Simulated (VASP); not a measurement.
# MgZrF6 (Fm-3m) in VASP: single point with LDA

Aim: the single point of MgZrF6 with LDA.

Everything below comes from runs of VASP 6.6.1. Logs are shortened: lines on timing, memory, paths and dates and some standing lists are left out, and cuts for length are marked.

**1. The cell of the first run**

The structure is cubic, space group Fm-3m (No. 225). Conventional cell: a = 7.976 Å, b = 7.976 Å, c = 7.976 Å, α = 90.00°, β = 90.00°, γ = 90.00°. Mg (site symmetry m-3m) has 6 F at 1.98 Å within 2.6 Å. Zr (site symmetry m-3m) has 6 F at 2.01 Å within 2.7 Å. F (site symmetry 4mm) has 1 Mg at 1.98 Å and 1 Zr at 2.01 Å within 2.6 Å.

**2. Single point, LDA**

File INCAR:

```
ALGO = Normal
EDIFF = 1E-6
ENCUT = 600
GGA_COMPAT = F
ISIF = 2
ISMEAR = 0
LASPH = T
LCHARG = F
LREAL = F
LWAVE = F
NBANDS = 38
NELM = 120
PREC = Accurate
SIGMA = 0.01
```

File KPOINTS:

```
k-points
0
Gamma
  4 4 4
```

File POSCAR:

```
MgZrF6
1.0
    5.6399070000      0.0000000000      0.0000000000
    2.8199535000      4.8843027370      0.0000000000
    2.8199535000      1.6281009123      4.6049647823
Mg Zr F
1 1 6
Direct
    0.5000000000      0.5000000000      0.5000000000
    0.0000000000      0.0000000000      0.0000000000
    0.7476230000      0.2523770000      0.2523770000
    0.2523770000      0.7476230000      0.7476230000
    0.2523770000      0.7476230000      0.2523770000
    0.7476230000      0.2523770000      0.7476230000
    0.2523770000      0.2523770000      0.7476230000
    0.7476230000      0.7476230000      0.2523770000
```

Potentials or basis: VASP PAW LDA potentials, release 64 (Mg, Zr_sv, F).

On the command line:

```
$ cat potpaw_LDA.64/Mg/POTCAR potpaw_LDA.64/Zr_sv/POTCAR potpaw_LDA.64/F/POTCAR > POTCAR
$ mpirun -np 1 vasp_std > vasp.out
```

OUTCAR:

```text
EDIFF = 1E-6
   ENCUT = 600
   ISIF = 2
   ISMEAR = 0
   LASPH = T
   LREAL = F
   NELM = 120
   PREC = Accurate

 ion  position               nearest neighbor table
   1  0.500  0.500  0.500-   3 1.98   4 1.98   5 1.98   6 1.98   7 1.98   8 1.98
   2  0.000  0.000  0.000-   3 2.01   4 2.01   5 2.01   6 2.01   7 2.01   8 2.01
   3  0.748  0.252  0.252-   1 1.98   2 2.01
   4  0.252  0.748  0.748-   1 1.98   2 2.01
   5  0.252  0.748  0.252-   1 1.98   2 2.01
   6  0.748  0.252  0.748-   1 1.98   2 2.01
   7  0.252  0.252  0.748-   1 1.98   2 2.01
   8  0.748  0.748  0.252-   1 1.98   2 2.01

  LATTYP: Found a face centered cubic cell.
 ALAT       =     7.9760329699

  Lattice vectors:

 A1 = (   5.6399070000,   0.0000000000,   0.0000000000)
 A2 = (   2.8199535000,   4.8843027370,   0.0000000000)
 A3 = (   2.8199535000,   1.6281009123,   4.6049647823)

Analysis of symmetry for initial positions (statically):
=====================================================================
 Subroutine PRICEL returns:
 Original cell was already a primitive cell.

 Routine SETGRP: Setting up the symmetry group for a
 face centered cubic supercell.

 Subroutine GETGRP returns: Found 48 space group operations
 (whereof 48 operations were pure point group operations)
 out of a pool of 48 trial point group operations.

The static configuration has the point symmetry O_h .

Analysis of symmetry for dynamics (positions and initial velocities):
=====================================================================
 Subroutine PRICEL returns:
 Original cell was already a primitive cell.

 Routine SETGRP: Setting up the symmetry group for a
 face centered cubic supercell.

 Subroutine GETGRP returns: Found 48 space group operations
 (whereof 48 operations were pure point group operations)
 out of a pool of 48 trial point group operations.

The dynamic configuration has the point symmetry O_h .

 Subroutine INISYM returns: Found 48 space group operations
 (whereof 48 operations are pure point group operations),
 and found     1 'primitive' translations

----------------------------------------------------------------------------------------

                                     Primitive cell

  volume of cell :     126.8530

  direct lattice vectors                    reciprocal lattice vectors
     5.639907000  0.000000000  0.000000000     0.177307888 -0.102368757 -0.072385642
     2.819953500  4.884302737  0.000000000     0.000000000  0.204737514 -0.072385642
     2.819953500  1.628100912  4.604964782     0.000000000  0.000000000  0.217156927

  length of vectors
     5.639907000  5.639907000  5.639907000     0.217156927  0.217156927  0.217156927

  position of ions in fractional coordinates (direct lattice)
     0.500000000  0.500000000  0.500000000
     0.000000000  0.000000000  0.000000000
     0.747623000  0.252377000  0.252377000
     0.252377000  0.747623000  0.747623000
     0.252377000  0.747623000  0.252377000
     0.747623000  0.252377000  0.747623000
     0.252377000  0.252377000  0.747623000
     0.747623000  0.747623000  0.252377000

  ion indices of the primitive-cell ions
   primitive index   ion index
                 1           1
                 2           2
                 3           3
                 4           4
                 5           5
                 6           6
                 7           7
                 8           8

----------------------------------------------------------------------------------------

 KPOINTS: k-points

Automatic generation of k-mesh.
 Grid dimensions read from file:
 generate k-points for:    4    4    4

 Generating k-lattice:

  Cartesian coordinates                     Fractional coordinates (reciprocal lattice)
     0.044326972 -0.025592189 -0.018096411     0.250000000  0.000000000  0.000000000
     0.000000000  0.051184379 -0.018096411     0.000000000  0.250000000  0.000000000
     0.000000000  0.000000000  0.054289232     0.000000000  0.000000000  0.250000000

  Length of vectors
     0.054289232  0.054289232  0.054289232

  Shift w.r.t. Gamma in fractional coordinates (k-lattice)
     0.000000000  0.000000000  0.000000000

 Subroutine IBZKPT returns following result:
 ===========================================

 Found      8 irreducible k-points:

 Following reciprocal coordinates:
            Coordinates               Weight
  0.000000  0.000000  0.000000      1.000000
  0.250000  0.000000 -0.000000      8.000000
  0.500000  0.000000 -0.000000      4.000000
  0.250000  0.250000 -0.000000      6.000000
  0.500000  0.250000  0.000000     24.000000
 -0.250000  0.250000  0.000000     12.000000
  0.500000  0.500000 -0.000000      3.000000
 -0.250000  0.500000  0.250000      6.000000
   k-points           NKPTS =      8   k-points in BZ     NKDIM =      8   number of bands    NBANDS=     38
   number of dos      NEDOS =    301   number of ions     NIONS =      8
   total plane-waves  NPLWV = 110592
   dimension x,y,z NGX =    48 NGY =   48 NGZ =   48
   dimension x,y,z NGXF=    96 NGYF=   96 NGZF=   96
   ions per type =               1   1   6
   NGX,Y,Z   is equivalent  to a cutoff of  14.15, 14.15, 14.15 a.u.
   NGXF,Y,Z  is equivalent  to a cutoff of  28.30, 28.30, 28.30 a.u.
 SYSTEM =  unknown system
   PREC   = accura    normal or accurate (medium, high low for compatibility)
   ISTART =      0    job   : 0-new  1-cont  2-samecut
   ICHARG =      2    charge: 1-file 2-atom 10-const
   ISPIN  =      1    spin polarized calculation?
   LNONCOLLINEAR =      F non collinear calculations
   LSORBIT =      F    spin-orbit coupling
   LASPH  =      T    aspherical Exc in radial PAW
   ENCUT  =  600.0 eV  44.10 Ry    6.64 a.u.  11.26 11.26 11.26*2*pi/ulx,y,z
   NELM   =    120;   NELMIN=  2; NELMDL= -5     # of ELM steps
   EDIFF  = 0.1E-05   stopping-criterion for ELM
   LREAL  =      F    real-space projection
   EDIFFG = 0.1E-04   stopping-criterion for IOM
   NSW    =      0    number of steps for IOM
   IBRION =     -1    ionic relax: 0-MD 1-quasi-New 2-CG
   NFREE  =      0    steps in history (QN), initial steepest desc. (CG)
   ISIF   =      2    stress and relaxation
   ISYM   =      2    0-nonsym 1-usesym 2-fastsym
   POTIM  = 0.5000    time-step for ionic-motion
   TEBEG  =    0.0;   TEEND  =   0.0 temperature during run
   PSTRESS=    0.0 pullay stress
   NELECT =      56.0000    total number of electrons
   NUPDOWN=      -1.0000    fix difference up-down
   EMIN   =  10.00;   EMAX   =-10.00  energy-range for DOS
   EFERMI =   0.00;   METHOD = LEGACY
   ISMEAR =     0;   SIGMA  =   0.01  broadening in eV -4-tet -1-fermi 0-gaus
   EFERMI_NEDOS =   21; number of points for ismear=-14 and -15
   IALGO  =     38    algorithm
   IMIX   =      4    mixing-type and parameters
     AMIX     =   0.40;   BMIX     =  1.00
     AMIX_MAG =   1.60;   BMIX_MAG =  1.00
  volume/ion in A,a.u.               =      15.86       107.01
  Fermi-wavevector in a.u.,A,eV,Ry     =   1.246533  2.355606 21.141349  1.553845
  Thomas-Fermi vector in A             =   2.380706
   LORBIT       =      0    0 simple, 1 ext, 2 COOP (PROOUT), +10 PAW based schemes
   GGA     = CA    functional components
   LHFCALC =     F    Hartree Fock is set to
   AEXX    =    0.0000 exact exchange contribution
   IVDW    =     0    specifies the selected vdW correction
   LEPSILON=     F    determine dielectric tensor
   LRPA    =     F    only Hartree local field effects (RPA)
 non-spin polarized calculation
 Gauss-broadening in eV      SIGMA  =   0.01
  energy-cutoff  :      600.00
  volume of cell :      126.85
 maximum number of plane-waves:      4279
 NGX is ok and might be reduce to    48

 number of electron      56.0000003 magnetization

 Free energy of the ion-electron system (eV)
  ---------------------------------------------------
  ext. energy  EPLUGINS =         0.00000000
  ---------------------------------------------------
  free energy    TOTEN  =       -54.82305456 eV

  energy without entropy =      -54.82305456  energy(sigma->0) =      -54.82305456

 E-fermi :  -3.1345     XC(G=0):  -8.8226

 val. band max:       -3.2014961157   @ k =   0.0000   0.0000   0.0000
 cond. band min:       3.5936626651   @ k =   0.0000   0.0000   0.0000
 fundamental gap:      6.7951587808
 Fermi energy:        -3.1345294573

 k-point     1 :       0.0000    0.0000    0.0000
  band No.  band energies     occupation
      1     -48.9904      2.00000
      2     -27.7299      2.00000
      3     -27.7299      2.00000
      4     -27.7299      2.00000
      5     -22.9790      2.00000
      6     -22.6295      2.00000
[... 30 lines left out ...]
     37      11.2931      0.00000
     38      11.2939      0.00000

 k-point     2 :       0.2500    0.0000   -0.0000
  band No.  band energies     occupation
      1     -48.9903      2.00000
      2     -27.7374      2.00000
      3     -27.7286      2.00000
      4     -27.7286      2.00000
      5     -22.8690      2.00000
      6     -22.6734      2.00000
[... 30 lines left out ...]
     37      10.9077      0.00000
     38      10.9088      0.00000

 k-point     3 :       0.5000    0.0000   -0.0000
  band No.  band energies     occupation
      1     -48.9903      2.00000
      2     -27.7449      2.00000
      3     -27.7273      2.00000
      4     -27.7273      2.00000
      5     -22.7209      2.00000
      6     -22.7131      2.00000
[... 30 lines left out ...]
     37      10.8486      0.00000
[... 125 lines left out ...]
 k-point     7 :       0.5000    0.5000   -0.0000
  band No.  band energies     occupation
      1     -48.9903      2.00000
      2     -27.7343      2.00000
      3     -27.7320      2.00000
      4     -27.7320      2.00000
      5     -22.9598      2.00000
      6     -22.6238      2.00000
[... 30 lines left out ...]
     37       9.3673      0.00000
     38       9.3673      0.00000

 k-point     8 :      -0.2500    0.5000    0.2500
  band No.  band energies     occupation
      1     -48.9903      2.00000
      2     -27.7332      2.00000
      3     -27.7331      2.00000
      4     -27.7331      2.00000
      5     -22.8714      2.00000
      6     -22.7157      2.00000
[... 30 lines left out ...]
     37       9.0961      0.00000
     38      11.4656      0.00000

------------------------ aborting loop because EDIFF is reached ----------------------------------------

  FORCE on cell =-STRESS in cart. coord.  units (eV):
  Direction    XX          YY          ZZ          XY          YZ          ZX
  --------------------------------------------------------------------------------------
  -------------------------------------------------------------------------------------
  Total       -3.1561994     -3.1561994     -3.1561994     -0.0000000      0.0000000     -0.0000000
  in kB      -39.8633861    -39.8633861    -39.8633861     -0.0000000      0.0000000     -0.0000000
  external PRESSURE =     -39.8633861 kB  Pullay stress =       0.0000000 kB

 VOLUME and BASIS-vectors are now :
 -----------------------------------------------------------------------------
  energy-cutoff  :      600.00
  volume of cell :      126.85
      direct lattice vectors                 reciprocal lattice vectors
     5.639907000  0.000000000  0.000000000     0.177307888 -0.102368757 -0.072385642
     2.819953500  4.884302737  0.000000000     0.000000000  0.204737514 -0.072385642
     2.819953500  1.628100912  4.604964782     0.000000000  0.000000000  0.217156927

 POSITION                                       TOTAL-FORCE (eV/Angst)
 -----------------------------------------------------------------------------------
      5.63991      3.25620      2.30248         0.000000      0.000000      0.000000
      0.00000      0.00000      0.00000         0.000000     -0.000000      0.000000
      5.63991      1.64358      1.16219         0.000000     -0.109885     -0.077701
      5.63991      4.86882      3.44278         0.000000      0.109885      0.077701
      4.24334      4.06251      1.16219        -0.095163      0.054943     -0.077701
      7.03648      2.44989      3.44278         0.095163     -0.054943      0.077701
      4.24334      2.44989      3.44278        -0.095163     -0.054943      0.077701
      7.03648      4.06251      1.16219         0.095163      0.054943     -0.077701
 -----------------------------------------------------------------------------------
    total drift:                                0.000000      0.000000      0.000000

  FREE ENERGIE OF THE ION-ELECTRON SYSTEM (eV)
  ---------------------------------------------------
  free  energy   TOTEN  =       -54.8230545584 eV

  energy  without entropy=      -54.8230545584  energy(sigma->0) =      -54.82305456
```

Wall time 97 s (1 thread of Intel Xeon 8481C, shared host); peak memory 0.27 GiB.

Results:

```
Free energy            : -54.8231 eV
Pressure               : -4.0 GPa
Largest force          : 0.135 eV/Å
Band gap on the k mesh : 6.80 eV
```

Forces on the atoms (eV/Å):
```
Mg   0.000  0.000  0.000
Zr   0.000  0.000  0.000
F    0.000 -0.110 -0.078
F    0.000  0.110  0.078
F   -0.095  0.055 -0.078
F    0.095 -0.055  0.078
F   -0.095 -0.055  0.078
F    0.095  0.055 -0.078
```

Caveat: the cell stands under tension.
